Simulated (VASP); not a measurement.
# Co (Fm-3m) in VASP: single point with PBEsol

Aim: the single point of Co with PBEsol.

Everything below comes from runs of VASP 6.6.1. Logs are shortened: lines on timing, memory, paths and dates and some standing lists are left out, and cuts for length are marked.

## Step 1: The cell of the first run

It takes space group Fm-3m (No. 225, cubic). Conventional cell: a = 3.466 Å, b = 3.466 Å, c = 3.466 Å, α = 90.00°, β = 90.00°, γ = 90.00°. Co (site symmetry m-3m) has 12 Co at 2.45 Å within 3.2 Å.

This isn't the form of Co at room conditions, which is hcp.

## Step 2: Single point, PBEsol, collinear spin, ferromagnetic start

INCAR reads:

```
SYSTEM = Co
PREC     = Accurate       ! precision mode
ENCUT    = 520            ! plane-wave cutoff, eV
EDIFF    = 1E-6           ! SCF threshold, eV
ISMEAR   = 0              ! smearing method
SIGMA    = 0.1            ! smearing width, eV
LREAL    = .FALSE.        ! projectors in reciprocal space
LASPH    = .TRUE.         ! aspherical terms in the spheres
NELM     = 150            ! most SCF steps
ALGO     = Normal         ! electronic algorithm
ISIF     = 2              ! what is computed and relaxed
LWAVE    = .FALSE.        ! write WAVECAR
LCHARG   = .TRUE.         ! write CHGCAR
ISPIN    = 2              ! spin polarisation
MAGMOM   = 1.85           ! initial moments
LORBIT   = 11             ! projections on sites
LMAXMIX  = 4              ! l up to which the mixer works
GGA      = PS             ! functional
LELF     = .TRUE.         ! ELF
LVHAR    = .TRUE.       
NBANDS   = 14             ! bands
```

KPOINTS reads:

```
Automatic mesh
0
G
  28 28 28
  0 0 0
```

POSCAR reads:

```
Co
1.0
    0.0000000000      1.7331993984      1.7331993984
    1.7331993984      0.0000000000      1.7331993984
    1.7331993984      1.7331993984      0.0000000000
Co
1
Direct
    0.5000000000      0.5000000000      0.5000000000
```

Potentials or basis: VASP PAW PBE potentials, release 64 (Co).

Command:

```
$ cat potpaw_PBE.64/Co/POTCAR > POTCAR
$ mpirun -np 1 vasp_std > vasp.out
```

OUTCAR:

```text
SYSTEM = Co
   PREC = Accurate
   ENCUT = 520
   EDIFF = 1E-6
   ISMEAR = 0
   LREAL = .FALSE.
   LASPH = .TRUE.
   NELM = 150
   ISIF = 2
   ISPIN = 2
   LORBIT = 11
   GGA = PS

 ion  position               nearest neighbor table
   1  0.500  0.500  0.500-

  LATTYP: Found a face centered cubic cell.
 ALAT       =     3.4663987968

  Lattice vectors:

 A1 = (   0.0000000000,   1.7331993984,   1.7331993984)
 A2 = (   1.7331993984,   0.0000000000,   1.7331993984)
 A3 = (   1.7331993984,   1.7331993984,   0.0000000000)

Analysis of symmetry for initial positions (statically):
=====================================================================
 Subroutine PRICEL returns:
 Original cell was already a primitive cell.

 Routine SETGRP: Setting up the symmetry group for a
 face centered cubic supercell.

 Subroutine GETGRP returns: Found 48 space group operations
 (whereof 48 operations were pure point group operations)
 out of a pool of 48 trial point group operations.

The static configuration has the point symmetry O_h .

Analysis of symmetry for dynamics (positions and initial velocities):
=====================================================================
 Subroutine PRICEL returns:
 Original cell was already a primitive cell.

 Routine SETGRP: Setting up the symmetry group for a
 face centered cubic supercell.

 Subroutine GETGRP returns: Found 48 space group operations
 (whereof 48 operations were pure point group operations)
 out of a pool of 48 trial point group operations.

The dynamic configuration has the point symmetry O_h .

Analysis of structural, dynamic, and magnetic symmetry:
=====================================================================
 Subroutine PRICEL returns:
 Original cell was already a primitive cell.

 Routine SETGRP: Setting up the symmetry group for a
 face centered cubic supercell.

 Subroutine GETGRP returns: Found 48 space group operations
 (whereof 48 operations were pure point group operations)
 out of a pool of 48 trial point group operations.

The overall configuration has the point symmetry O_h .

 Subroutine INISYM returns: Found 48 space group operations
 (whereof 48 operations are pure point group operations),
 and found     1 'primitive' translations

----------------------------------------------------------------------------------------

                                     Primitive cell

  volume of cell :      10.4130

  direct lattice vectors                    reciprocal lattice vectors
     0.000000000  1.733199398  1.733199398    -0.288483830  0.288483830  0.288483830
     1.733199398  0.000000000  1.733199398     0.288483830 -0.288483830  0.288483830
     1.733199398  1.733199398  0.000000000     0.288483830  0.288483830 -0.288483830

  length of vectors
     2.451114096  2.451114096  2.451114096     0.499668650  0.499668650  0.499668650

  position of ions in fractional coordinates (direct lattice)
     0.500000000  0.500000000  0.500000000

  ion indices of the primitive-cell ions
   primitive index   ion index
                 1           1

----------------------------------------------------------------------------------------

 KPOINTS: Automatic mesh

Automatic generation of k-mesh.
 Grid dimensions read from file:
 generate k-points for:   28   28   28

 Generating k-lattice:

  Cartesian coordinates                     Fractional coordinates (reciprocal lattice)
    -0.010302994  0.010302994  0.010302994     0.035714286  0.000000000  0.000000000
     0.010302994 -0.010302994  0.010302994     0.000000000  0.035714286  0.000000000
     0.010302994  0.010302994 -0.010302994     0.000000000  0.000000000  0.035714286

  Length of vectors
     0.017845309  0.017845309  0.017845309

  Shift w.r.t. Gamma in fractional coordinates (k-lattice)
     0.000000000  0.000000000  0.000000000

 Subroutine IBZKPT returns following result:
 ===========================================

 Found    624 irreducible k-points:

 Following reciprocal coordinates:
            Coordinates               Weight
  0.000000  0.000000  0.000000      1.000000
  0.035714  0.000000  0.000000      8.000000
  0.071429  0.000000  0.000000      8.000000
  0.107143  0.000000  0.000000      8.000000
  0.142857  0.000000  0.000000      8.000000
  0.178571  0.000000  0.000000      8.000000
[... 16 lines left out ...]
  0.285714  0.035714  0.000000     24.000000
  0.321429  0.035714  0.000000     24.000000
 [... further k-points ...]
   k-points           NKPTS =    624   k-points in BZ     NKDIM =    624   number of bands    NBANDS=     14
   number of dos      NEDOS =    301   number of ions     NIONS =      1
   total plane-waves  NPLWV =   5832
   dimension x,y,z NGX =    18 NGY =   18 NGZ =   18
   dimension x,y,z NGXF=    36 NGYF=   36 NGZF=   36
   ions per type =               1
   NGX,Y,Z   is equivalent  to a cutoff of  12.21, 12.21, 12.21 a.u.
   NGXF,Y,Z  is equivalent  to a cutoff of  24.42, 24.42, 24.42 a.u.
 SYSTEM =  Co
   PREC   = accura    normal or accurate (medium, high low for compatibility)
   ISTART =      0    job   : 0-new  1-cont  2-samecut
   ICHARG =      2    charge: 1-file 2-atom 10-const
   ISPIN  =      2    spin polarized calculation?
   LNONCOLLINEAR =      F non collinear calculations
   LSORBIT =      F    spin-orbit coupling
   LASPH  =      T    aspherical Exc in radial PAW
   ENCUT  =  520.0 eV  38.22 Ry    6.18 a.u.   4.56  4.56  4.56*2*pi/ulx,y,z
   NELM   =    150;   NELMIN=  2; NELMDL= -5     # of ELM steps
   EDIFF  = 0.1E-05   stopping-criterion for ELM
   LREAL  =      F    real-space projection
[... 7 lines left out ...]
   TEBEG  =    0.0;   TEEND  =   0.0 temperature during run
   PSTRESS=    0.0 pullay stress
   NELECT =       9.0000    total number of electrons
   NUPDOWN=      -1.0000    fix difference up-down
   EMIN   =  10.00;   EMAX   =-10.00  energy-range for DOS
   EFERMI =   0.00;   METHOD = LEGACY
   ISMEAR =     0;   SIGMA  =   0.10  broadening in eV -4-tet -1-fermi 0-gaus
   EFERMI_NEDOS =   21; number of points for ismear=-14 and -15
   IALGO  =     38    algorithm
   IMIX   =      4    mixing-type and parameters
     AMIX     =   0.40;   BMIX     =  1.00
     AMIX_MAG =   1.60;   BMIX_MAG =  1.00
  volume/ion in A,a.u.               =      10.41        70.27
  Fermi-wavevector in a.u.,A,eV,Ry     =   1.559423  2.946881 33.086629  2.431799
  Thomas-Fermi vector in A             =   2.662783
   LORBIT       =     11    0 simple, 1 ext, 2 COOP (PROOUT), +10 PAW based schemes
   GGA     = PS    functional components
   LHFCALC =     F    Hartree Fock is set to
   AEXX    =    0.0000 exact exchange contribution
   IVDW    =     0    specifies the selected vdW correction
   LEPSILON=     F    determine dielectric tensor
   LRPA    =     F    only Hartree local field effects (RPA)
 spin polarized calculation
 Gauss-broadening in eV      SIGMA  =   0.10
  energy-cutoff  :      520.00
  volume of cell :       10.41
 maximum number of plane-waves:       295
   NGX =  9   NGY =  9   NGZ =  9

 number of electron       8.9999991 magnetization       1.5971857

 Free energy of the ion-electron system (eV)
  ---------------------------------------------------
  ext. energy  EPLUGINS =         0.00000000
  ---------------------------------------------------
  free energy    TOTEN  =        -7.71847122 eV

  energy without entropy =       -7.71260027  energy(sigma->0) =       -7.71553574

 E-fermi :  10.7464     XC(G=0): -13.8242

 val. band max:       10.7463133565   @ k =  -0.2500   0.3214   0.1429
 cond. band min:      10.7468952557   @ k =  -0.3929   0.3214   0.1071
 fundamental gap:      0.0005818992
 Fermi energy:        10.7463989036

 spin component 1

 k-point     1 :       0.0000    0.0000    0.0000
  band No.  band energies     occupation
      1       1.4353      1.00000
      2       7.9957      1.00000
      3       7.9957      1.00000
      4       7.9957      1.00000
      5       9.1589      1.00000
      6       9.1589      1.00000
      7      34.0764      0.00000
      8      38.7523      0.00000
      9      38.7523      0.00000
     10      38.7523      0.00000
     11      42.1378      0.00000
     12      42.1378      0.00000
     13      42.1378      0.00000
     14      44.4666      0.00000

 k-point     2 :       0.0357    0.0000    0.0000
  band No.  band energies     occupation
      1       1.4879      1.00000
      2       7.9798      1.00000
      3       8.0092      1.00000
      4       8.0092      1.00000
      5       9.1528      1.00000
      6       9.1528      1.00000
      7      33.9928      0.00000
      8      37.9621      0.00000
      9      38.6616      0.00000
     10      38.6616      0.00000
     11      42.2775      0.00000
     12      42.2775      0.00000
     13      42.5924      0.00000
     14      44.8900      0.00000
[... 343 lines left out ...]
      1       4.1042      1.00000
      2       7.6498      1.00000
      3       8.1510      1.00000
      4       8.1883      1.00000
      5       9.3411      1.00000
      6       9.4993      1.00000
      7      24.7442      0.00000
      8      33.8782      0.00000
      9      35.6892      0.00000
     10      38.3595      0.00000
     11      40.4379      0.00000
     12      42.7731      0.00000
     13      44.1126      0.00000
     14      46.7523      0.00000

 k-point    24 :       0.3214    0.0357    0.0000
  band No.  band energies     occupation
      1       4.5787      1.00000
      2       7.8260      1.00000
      3       8.0817      1.00000
      4       8.1307      1.00000
      5       9.5254      1.00000
      6       9.6469      1.00000
      7      23.0743      0.00000
      8      33.5365      0.00000
      9      35.5249      0.00000
     10      38.0046      0.00000
     11      39.9774      0.00000
     12      42.0718      0.00000
     13      44.3673      0.00000
     14      46.9590      0.00000

 [... further k-points ...]

 spin component 2

 k-point     1 :       0.0000    0.0000    0.0000
  band No.  band energies     occupation
      1       1.5243      1.00000
      2       9.5406      1.00000
      3       9.5406      1.00000
      4       9.5406      1.00000
      5      11.0328      0.00003
      6      11.0328      0.00003
      7      33.8951      0.00000
      8      38.9251      0.00000
      9      38.9251      0.00000
     10      38.9251      0.00000
     11      42.5250      0.00000
     12      42.5250      0.00000
     13      42.5250      0.00000
     14      44.3487      0.00000

 k-point     2 :       0.0357    0.0000    0.0000
  band No.  band energies     occupation
      1       1.5770      1.00000
      2       9.5207      1.00000
      3       9.5552      1.00000
      4       9.5552      1.00000
      5      11.0254      0.00004
      6      11.0254      0.00004
      7      33.8340      0.00000
      8      38.1467      0.00000
      9      38.8512      0.00000
     10      38.8512      0.00000
     11      42.6453      0.00000
     12      42.6453      0.00000
     13      42.8873      0.00000
     14      44.8509      0.00000
[... 343 lines left out ...]
      1       4.3044      1.00000
      2       8.8962      1.00000
      3       9.7748      1.00000
      4       9.8082      1.00000
      5      11.1208      0.00000
      6      11.3232      0.00000
      7      25.2635      0.00000
      8      33.7979      0.00000
      9      36.0840      0.00000
     10      38.7272      0.00000
     11      40.6901      0.00000
     12      43.0122      0.00000
     13      44.3066      0.00000
     14      49.3430      0.00000

 k-point    24 :       0.3214    0.0357    0.0000
  band No.  band energies     occupation
      1       4.8829      1.00000
      2       8.9230      1.00000
      3       9.7102      1.00000
      4       9.7570      1.00000
      5      11.2991      0.00000
      6      11.4708      0.00000
      7      23.6581      0.00000
      8      33.4418      0.00000
      9      35.9202      0.00000
     10      38.3888      0.00000
     11      40.2550      0.00000
     12      42.3382      0.00000
     13      44.6756      0.00000
     14      50.1118      0.00000

 [... further k-points ...]
[... 5 lines left out ...]
  --------------------------------------------------------------------------------------
  -------------------------------------------------------------------------------------
  Total       -0.0567077     -0.0567077     -0.0567077      0.0000000     -0.0000000      0.0000000
  in kB       -8.7252290     -8.7252290     -8.7252290      0.0000000     -0.0000000      0.0000000
  external PRESSURE =      -8.7252290 kB  Pullay stress =       0.0000000 kB

 VOLUME and BASIS-vectors are now :
 -----------------------------------------------------------------------------
  energy-cutoff  :      520.00
  volume of cell :       10.41
      direct lattice vectors                 reciprocal lattice vectors
     0.000000000  1.733199398  1.733199398    -0.288483830  0.288483830  0.288483830
     1.733199398  0.000000000  1.733199398     0.288483830 -0.288483830  0.288483830
     1.733199398  1.733199398  0.000000000     0.288483830  0.288483830 -0.288483830

 POSITION                                       TOTAL-FORCE (eV/Angst)
 -----------------------------------------------------------------------------------
      1.73320      1.73320      1.73320        -0.000000     -0.000000     -0.000000
 -----------------------------------------------------------------------------------
    total drift:                               -0.000000     -0.000000     -0.000000

  FREE ENERGIE OF THE ION-ELECTRON SYSTEM (eV)
  ---------------------------------------------------
  free  energy   TOTEN  =        -7.7184712204 eV

  energy  without entropy=       -7.7126002677  energy(sigma->0) =       -7.71553574

 total charge

# of ion       s       p       d       tot
------------------------------------------
    1        0.508   0.563   7.282   8.354

 magnetization (x)

# of ion       s       p       d       tot
------------------------------------------
    1       -0.013  -0.046   1.662   1.603
```

Run time: 80 s. Hardware: 1 thread of Intel Xeon 6975P-C (Granite Rapids), shared host; peak memory 0.24 GiB.

What came out:

| Quantity | Value |
| --- | --- |
| Free energy | -7.7185 eV |
| Pressure | -0.9 GPa |
| Net moment | 1.60 μB per cell |
| Site moments | Co +1.60 μB |
| Valence electrons inside the program's atomic spheres | Co 8.35 |

Levels at points of the mesh, in eV from the Fermi level:
Spin up:
| k point | band 2 | band 3 | band 4 | band 5 | band 6 | band 7 | band 8 | band 9 |
| --- | --- | --- | --- | --- | --- | --- | --- | --- |
| (0.00, 0.00, 0.00) | -2.75 | -2.75 | -2.75 | -1.59 | -1.59 | 23.33 | 28.01 | 28.01 |
| (0.50, 0.00, 0.00) | -2.87 | -2.87 | -0.65 | -0.65 | -0.37 | 6.49 | 21.88 | 25.59 |
| (0.50, 0.50, 0.00) | -4.84 | -0.74 | -0.38 | -0.38 | 2.54 | 10.01 | 15.26 | 15.26 |
Spin down:
```csv
k point,band 1,band 2,band 3,band 4,band 5,band 6,band 7,band 8
"(0.00, 0.00, 0.00)",-9.22,-1.21,-1.21,-1.21,0.29,0.29,23.15,28.18
"(0.50, 0.00, 0.00)",-4.50,-1.25,-1.25,-0.32,1.19,1.19,7.52,21.71
"(0.50, 0.50, 0.00)",-4.37,-3.59,1.22,1.40,1.40,2.64,10.93,15.47
```

Caveat: the PAW data sets were made with another functional, which shifts forces and pressure a little.
